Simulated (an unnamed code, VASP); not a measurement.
## One calculation of SnO2, two programs

INCAR

```
PREC = Accurate
ENCUT = 520
EDIFF = 1E-6
ISMEAR = 0
SIGMA = 0.05
LREAL = F
LASPH = T
NELM = 60
ALGO = Normal
ISIF = 2
LWAVE = F
LCHARG = F
NBANDS = 35
```

Contents of KPOINTS:

```
regular mesh
0
Gamma
  6 6 8
```

The input POSCAR:

```
SnO2
1.0
    4.7212714761      0.0000000000      0.0000000000
    0.0000000000      4.7242464798      0.0000000000
    0.0000000000      0.0000000000      3.1900193999
Sn O
2 4
Direct
    0.5000000000      0.5000000000      0.5000000000
    0.0000000000      0.0000000000      0.0000000000
    0.3055669685      0.3065721192     -0.0470216576
    0.8055669685      0.1934278808      0.5000000000
    0.1944330315      0.8065721192      0.5000000000
    0.6944330315      0.6934278808      0.0000000000
```

Input for the unnamed code:

```yaml
crystal:
  lattice:
    - [4.7212714761, 0.0, 0.0]
    - [0.0, 4.7242464798, 0.0]
    - [0.0, 0.0, 3.1900193999]
  atoms:
    - { symbol: Sn, position: [0.5, 0.5, 0.5] }
    - { symbol: Sn, position: [0.0, 0.0, 0.0] }
    - { symbol: O, position: [0.3055669685, 0.3065721192, -0.0470216576] }
    - { symbol: O, position: [0.8055669685, 0.1934278808, 0.5] }
    - { symbol: O, position: [0.1944330315, 0.8065721192, 0.5] }
    - { symbol: O, position: [0.6944330315, 0.6934278808, 0.0] }
basis:
  ecutwfc: 420
kpoints:
  mp_grid: { grid: [6, 6, 8] }
hamiltonian:
  xc: lda
scf:
  occupations: { method: gaussian, width: 0.05 }
output:
  forces: true
  stress: true
  eigenvalues: true
  write_density: true
  write_potential: true
  elf: true
  volumetric_format: npy
```

Alike in both runs: task single point; functional LDA; k mesh 6 × 6 × 8; occupations gaussian, width 0.05 eV; no spin polarisation.

|  | VASP | unnamed code |
| --- | --- | --- |
| version | VASP 6.6.1 | unnamed code |
| potentials or method | VASP PAW LDA potentials, release 64 (Sn_d, O) | scalar-relativistic, plane waves, PAW |
| plane-wave cutoff (eV) | 520 | 420 |
| valence electrons in the cell | 52 | 52 |

|  | VASP | unnamed code | unnamed code less VASP |
| --- | --- | --- | --- |
| gap on the k mesh at the Fermi level (eV) | 1.19 | 1.15 | -0.034 |
| least direct gap on the mesh (eV) | 1.19 | 1.15 | -0.034 |
| pressure (GPa) | 2.0 | 1.0 | -1.05 |
| traceless stress, the component that is largest in VASP (GPa) | -2.08 | -1.98 | +0.099 |
| rms of the force components (eV/Å) | 0.641 | 0.626 | -0.0147 |

LDA's correlation is that of Perdew and Zunger in VASP and of Perdew and Wang (1992) in the unnamed code. Atom by atom the forces differ by 0.018 eV/Å (rms over components).

Cost of the runs:

|  | unnamed code | VASP |
| --- | --- | --- |
| wall time | 8.6 s | not given |
| run on | 2 threads | 1 core |
| processor | AMD EPYC 9R45 (Zen 5) | Intel Xeon Platinum 8488C (Sapphire Rapids) |
| launch command | `dft run input.yaml --threads 2 --pin off --max-ram 5120MiB --backend cpu --events-out ev --progress --plain --runs-dir out` | `mpirun -np 1 vasp_std > vasp.out` |

Each run was timed once on a host shared with other jobs, which can slow it. A run may also have computed things that aren't shown. The unnamed code was a development build. These times show the scale of the cost.
